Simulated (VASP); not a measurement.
# PtS2 in VASP: relaxation of the atoms with PBE+D3(BJ)

Aim: the relaxation of the atoms of PtS2 with PBE+D3(BJ).

All numbers are computed with VASP 6.6.1; they aren't measurements. Logs are shortened: lines on timing, memory, paths and dates and some standing lists are left out, and cuts for length are marked.

## (1) The cell of the first run

The cell holds a slab with vacuum, 6 atoms: a = 3.542 Å, b = 3.542 Å, c = 22.467 Å, α = 90.00°, β = 90.00°, γ = 120.00°.

## (2) Relaxation of the atoms, PBE+D3(BJ) (layers slid over each other)

The input, INCAR:

```
  PREC = Accurate
  ENCUT = 450
  EDIFF = 1E-7
  ISMEAR = 0
  SIGMA = 0.05
  LREAL = False
  LASPH = True
  NELM = 120
  ALGO = Normal
  ISIF = 2
  LWAVE = False
  LCHARG = False
  LDIPOL = True
  IDIPOL = 3
  DIPOL = 0.5 0.5 0.380
  GGA = PE
  IVDW = 12
  IBRION = 2
  NSW = 40
  EDIFFG = -0.003
  GGA_COMPAT = False
  NELMIN = 4
  NELMDL = -8
```

The input, KPOINTS:

```
Automatic mesh
0
Gamma
  9 9 1
```

The input, POSCAR:

```
PtS2
1.0
    3.5415277692      0.0000000000      0.0000000000
   -1.7707638846      3.0670530163      0.0000000000
    0.0000000000      0.0000000000     22.4670602589
S Pt
4 2
Selective dynamics
Direct
    0.6666666667      0.3333333333      0.2002932270  F F F
    0.3333333333      0.6666666667      0.3106171518  F F T
    0.6666666667      0.8333333333      0.4484872168  F F T
    0.3333333333      1.1666666667      0.5588144101  F F T
    0.0000000000      0.0000000000      0.2556512594  F F T
    0.0000000000      0.5000000000      0.5034568778  F F T
```

Potentials or basis: VASP PAW PBE potentials, release 64 (S, Pt).

On the command line:

```
$ cat potpaw_PBE.64/S/POTCAR potpaw_PBE.64/Pt/POTCAR > POTCAR
$ mpirun -np 1 vasp_std > vasp.out
```

OUTCAR:

```text
PREC = Accurate
   ENCUT = 450
   EDIFF = 1E-7
   ISMEAR = 0
   LREAL = False
   LASPH = True
   NELM = 120
   ISIF = 2
   GGA = PE
   IVDW = 12
   IBRION = 2
   NSW = 40
   EDIFFG = -0.003
   NELMIN = 4
   NELMDL = -8
 IVDW          = 12

 ion  position               nearest neighbor table
   1  0.667  0.333  0.200-   5 2.39   5 2.39   5 2.39
   2  0.333  0.667  0.311-   5 2.39   5 2.39   5 2.39
   3  0.667  0.833  0.448-   6 2.39   6 2.39   6 2.39
   4  0.333  0.167  0.559-   6 2.39   6 2.39   6 2.39
   5  0.000  0.000  0.256-   2 2.39   2 2.39   2 2.39   1 2.39   1 2.39   1 2.39
   6  0.000  0.500  0.503-   3 2.39   3 2.39   3 2.39   4 2.39   4 2.39   4 2.39

  LATTYP: Found a hexagonal cell.
 ALAT       =     3.5415277692
 C/A-ratio  =     6.3438893390

  Lattice vectors:

 A1 = (   3.5415277692,   0.0000000000,   0.0000000000)
 A2 = (  -1.7707638846,   3.0670530163,   0.0000000000)
 A3 = (   0.0000000000,   0.0000000000,  22.4670602589)

Analysis of symmetry for initial positions (statically):
=====================================================================
 Subroutine PRICEL returns:
 Original cell was already a primitive cell.

 Routine SETGRP: Setting up the symmetry group for a
 hexagonal supercell.

 Subroutine GETGRP returns: Found  4 space group operations
 (whereof  2 operations were pure point group operations)
 out of a pool of 24 trial point group operations.

The static configuration has the point symmetry C_1h.
 The point group associated with its full space group is C_2h.

Analysis of symmetry for dynamics (positions and initial velocities):
=====================================================================
 Subroutine PRICEL returns:
 Original cell was already a primitive cell.

 Routine SETGRP: Setting up the symmetry group for a
 hexagonal supercell.

 Subroutine GETGRP returns: Found  4 space group operations
 (whereof  2 operations were pure point group operations)
 out of a pool of 24 trial point group operations.

The dynamic configuration has the point symmetry C_1h.
 The point group associated with its full space group is C_2h.

Analysis of constrained symmetry for selective dynamics:
=====================================================================
 Subroutine PRICEL returns:
 Original cell was already a primitive cell.

 Routine SETGRP: Setting up the symmetry group for a
 hexagonal supercell.

 Subroutine GETGRP returns: Found  2 space group operations
 (whereof  2 operations were pure point group operations)
 out of a pool of 24 trial point group operations.

The constrained configuration has the point symmetry C_1h.

 Subroutine INISYM returns: Found  2 space group operations
 (whereof  2 operations are pure point group operations),
 and found     1 'primitive' translations

----------------------------------------------------------------------------------------

                                     Primitive cell

  volume of cell :     244.0384

  direct lattice vectors                    reciprocal lattice vectors
     3.541527769  0.000000000  0.000000000     0.282364015  0.163022940  0.000000000
    -1.770763885  3.067053016  0.000000000     0.000000000  0.326045880  0.000000000
     0.000000000  0.000000000 22.467060259     0.000000000  0.000000000  0.044509606

  length of vectors
     3.541527769  3.541527769 22.467060259     0.326045880  0.326045880  0.044509606

  position of ions in fractional coordinates (direct lattice)
     0.666666667  0.333333333  0.200293227
     0.333333333  0.666666667  0.310617152
     0.666666667  0.833333333  0.448487217
     0.333333333  0.166666667  0.558814410
     0.000000000  0.000000000  0.255651259
     0.000000000  0.500000000  0.503456878

  ion indices of the primitive-cell ions
   primitive index   ion index
                 1           1
                 2           2
                 3           3
                 4           4
                 5           5
                 6           6

----------------------------------------------------------------------------------------

 KPOINTS: Automatic mesh

Automatic generation of k-mesh.
 Grid dimensions read from file:
 generate k-points for:    9    9    1

 Generating k-lattice:

  Cartesian coordinates                     Fractional coordinates (reciprocal lattice)
     0.031373779  0.018113660  0.000000000     0.111111111  0.000000000  0.000000000
     0.000000000  0.036227320  0.000000000     0.000000000  0.111111111  0.000000000
     0.000000000  0.000000000  0.044509606     0.000000000  0.000000000  1.000000000

  Length of vectors
     0.036227320  0.036227320  0.044509606

  Shift w.r.t. Gamma in fractional coordinates (k-lattice)
     0.000000000  0.000000000  0.000000000

 Subroutine IBZKPT returns following result:
 ===========================================

 Found     25 irreducible k-points:

 Following reciprocal coordinates:
            Coordinates               Weight
  0.000000  0.000000  0.000000      1.000000
  0.111111 -0.000000  0.000000      2.000000
  0.000000  0.111111  0.000000      4.000000
  0.222222 -0.000000  0.000000      2.000000
  0.000000  0.222222  0.000000      4.000000
  0.333333 -0.000000  0.000000      2.000000
[... 16 lines left out ...]
 -0.222222 -0.444444  0.000000      4.000000
  0.444444  0.333333  0.000000      4.000000
   k-points           NKPTS =     25   k-points in BZ     NKDIM =     25   number of bands    NBANDS=     26
   number of dos      NEDOS =    301   number of ions     NIONS =      6
   total plane-waves  NPLWV = 125440
   dimension x,y,z NGX =    28 NGY =   28 NGZ =  160
   dimension x,y,z NGXF=    56 NGYF=   56 NGZF=  320
   ions per type =               4   2
   NGX,Y,Z   is equivalent  to a cutoff of  13.14, 13.14, 11.84 a.u.
   NGXF,Y,Z  is equivalent  to a cutoff of  26.29, 26.29, 23.68 a.u.
 SYSTEM =  unknown system
   PREC   = accura    normal or accurate (medium, high low for compatibility)
   ISTART =      0    job   : 0-new  1-cont  2-samecut
   ICHARG =      2    charge: 1-file 2-atom 10-const
   ISPIN  =      1    spin polarized calculation?
   LNONCOLLINEAR =      F non collinear calculations
   LSORBIT =      F    spin-orbit coupling
   LASPH  =      T    aspherical Exc in radial PAW
   ENCUT  =  450.0 eV  33.07 Ry    5.75 a.u.   6.13  6.13 38.86*2*pi/ulx,y,z
   NELM   =    120;   NELMIN=  4; NELMDL= -8     # of ELM steps
   EDIFF  = 0.1E-06   stopping-criterion for ELM
   LREAL  =      F    real-space projection
   EDIFFG = -.3E-02   stopping-criterion for IOM
   NSW    =     40    number of steps for IOM
   IBRION =      2    ionic relax: 0-MD 1-quasi-New 2-CG
   NFREE  =      1    steps in history (QN), initial steepest desc. (CG)
   ISIF   =      2    stress and relaxation
   ISYM   =      2    0-nonsym 1-usesym 2-fastsym
   POTIM  = 0.5000    time-step for ionic-motion
   TEBEG  =    0.0;   TEEND  =   0.0 temperature during run
   PSTRESS=    0.0 pullay stress
   NELECT =      44.0000    total number of electrons
   NUPDOWN=      -1.0000    fix difference up-down
   EMIN   =  10.00;   EMAX   =-10.00  energy-range for DOS
   EFERMI =   0.00;   METHOD = LEGACY
   ISMEAR =     0;   SIGMA  =   0.05  broadening in eV -4-tet -1-fermi 0-gaus
   EFERMI_NEDOS =   21; number of points for ismear=-14 and -15
   IALGO  =     38    algorithm
   IMIX   =      4    mixing-type and parameters
     AMIX     =   0.40;   BMIX     =  1.00
     AMIX_MAG =   1.60;   BMIX_MAG =  1.00
  volume/ion in A,a.u.               =      40.67       274.48
  Fermi-wavevector in a.u.,A,eV,Ry     =   0.924854  1.747720 11.637800  0.855354
  Thomas-Fermi vector in A             =   2.050645
   LORBIT       =      0    0 simple, 1 ext, 2 COOP (PROOUT), +10 PAW based schemes
   GGA     = PE    functional components
   LHFCALC =     F    Hartree Fock is set to
   AEXX    =    0.0000 exact exchange contribution
   IVDW    =    12    specifies the selected vdW correction
   LEPSILON=     F    determine dielectric tensor
   LRPA    =     F    only Hartree local field effects (RPA)
 conjugate gradient relaxation of ions
 non-spin polarized calculation
 Gauss-broadening in eV      SIGMA  =   0.05
  energy-cutoff  :      450.00
  volume of cell :      244.04
 maximum number of plane-waves:      5340
 NGX is ok and might be reduce to    28

--------------------------------------- Ionic step        1  -------------------------------------------

 number of electron      44.0000000 magnetization

 Free energy of the ion-electron system (eV)
  ---------------------------------------------------
  ext. energy  EPLUGINS =         0.00000000
  ---------------------------------------------------
  free energy    TOTEN  =       -30.82589941 eV

  energy without entropy =      -30.82589941  energy(sigma->0) =      -30.82589941

------------------------ aborting loop because EDIFF is reached ----------------------------------------

 Edisp (eV)   -1.95524

 E8    (eV) :    -0.8098
[... 117 lines left out ...]
  FREE ENERGIE OF THE ION-ELECTRON SYSTEM (eV)
  ---------------------------------------------------
  free  energy   TOTEN  =       -32.7819109666 eV

  energy  without entropy=      -32.7819109666  energy(sigma->0) =      -32.78191097

 dipolmoment           0.000000      0.000000      0.000017 electrons x Angstroem

[... ionic steps 4 to 24 ...]

--------------------------------------- Ionic step       25  -------------------------------------------

 number of electron      43.9999999 magnetization

------------------------ aborting loop because EDIFF is reached ----------------------------------------
[... 83 lines left out ...]
--------------------------------------- Ionic step       27  -------------------------------------------

 number of electron      43.9999999 magnetization

 dipolmoment           0.000000      0.000000     -0.000021 electrons x Angstroem

 Free energy of the ion-electron system (eV)
  ---------------------------------------------------
  ext. energy  EPLUGINS =         0.00000000
  ---------------------------------------------------
  free energy    TOTEN  =       -30.85012448 eV

  energy without entropy =      -30.85012448  energy(sigma->0) =      -30.85012448

 E-fermi :  -0.1864     XC(G=0):  -5.3961

 val. band max:       -0.4411097604   @ k =  -0.1111   0.2222   0.0000
 cond. band min:       0.8331825368   @ k =   0.0000   0.2222   0.0000
 fundamental gap:      1.2742922972
 Fermi energy:        -0.1863864115

 k-point     1 :       0.0000    0.0000    0.0000
  band No.  band energies     occupation
      1     -14.9539      2.00000
      2     -14.8810      2.00000
      3     -12.7742      2.00000
      4     -12.6103      2.00000
      5      -6.4213      2.00000
      6      -6.4186      2.00000
[... 685 lines left out ...]
     25       1.7532      0.00000
     26       1.7842      0.00000

 [... further k-points ...]

------------------------ aborting loop because EDIFF is reached ----------------------------------------

 vacuum level on the upper side and lower side of the slab       (xc-potential included)        -0.049        -0.051

 Edisp (eV)   -1.93448

 E8    (eV) :    -0.8012

  FORCE on cell =-STRESS in cart. coord.  units (eV):
  Direction    XX          YY          ZZ          XY          YZ          ZX
  --------------------------------------------------------------------------------------
  -------------------------------------------------------------------------------------
  Total      -0.14037    -0.15363    -0.04805     0.01148     0.16402     0.28410
  in kB      -0.92159    -1.00862    -0.31544     0.07537     1.07686     1.86518
  external pressure =       -0.75 kB  Pullay stress =        0.00 kB
[... 21 lines left out ...]
  FREE ENERGIE OF THE ION-ELECTRON SYSTEM (eV)
  ---------------------------------------------------
  free  energy   TOTEN  =       -32.7846001656 eV

  energy  without entropy=      -32.7846001656  energy(sigma->0) =      -32.78460017

 reached required accuracy - stopping structural energy minimisation

 vacuum level on the upper side and lower side of the slab         5.437         5.433
```

Run time: 30 min. Hardware: 1 thread of Intel Xeon Platinum 8488C (Sapphire Rapids), shared host; peak memory 0.43 GiB.

Results:

| Item | Value |
| --- | --- |
| Free energy | -32.7846 eV |
| Energy gained by relaxing | 0.6 meV/atom |
| Ionic steps | 27 |
| Band gap on the k mesh | 1.27 eV (least direct gap 1.41 eV) |
| Dispersion energy per atom | -0.322 eV |

Step by step:
```tsv
step	energy change (eV)	largest force on free atoms (eV/Å)	pressure (GPa)
1	0.0000	0.0775	-0.11
2	-0.0006	0.0437	-0.03
3	-0.0008	0.0472	0.05
4	-0.0008	0.0498	0.07
5	-0.0010	0.0356	0.07
6	-0.0010	0.0309	0.08
7	-0.0012	0.0162	0.08
8	-0.0012	0.0255	0.08
9	-0.0013	0.0238	0.07
10	-0.0016	0.0281	0.06
11	-0.0020	0.0539	0.03
12	-0.0022	0.1052	-0.02
13	-0.0022	0.1049	-0.02
14	-0.0023	0.1009	-0.02
15	-0.0024	0.0964	-0.02
16	-0.0026	0.0894	-0.03
17	-0.0029	0.0754	-0.04
18	-0.0032	0.0472	-0.05
19	-0.0032	0.0375	-0.05
20	-0.0034	0.0336	-0.04
21	-0.0033	0.0517	-0.01
22	-0.0034	0.0380	-0.03
23	-0.0034	0.0227	-0.04
24	-0.0034	0.0144	-0.05
25	-0.0035	0.0071	-0.06
26	-0.0035	0.0042	-0.07
27	-0.0035	0.0011	-0.07
```

Final structure:
```
S Pt
1.0
     3.54153    0.00000    0.00000
    -1.77076    3.06705    0.00000
     0.00000    0.00000   22.46706
S Pt
4 2
Direct
  0.66667 0.33333 0.20029
  0.33333 0.66667 0.31037
  0.66667 0.83333 0.45322
  0.33333 0.16667 0.56330
  0.00000 0.00000 0.25548
  0.00000 0.50000 0.50812
```

Caveat: the cell differs from its parent crystal (layers slid over each other); spin-orbit coupling is left out, which moves the levels of the heavy elements.
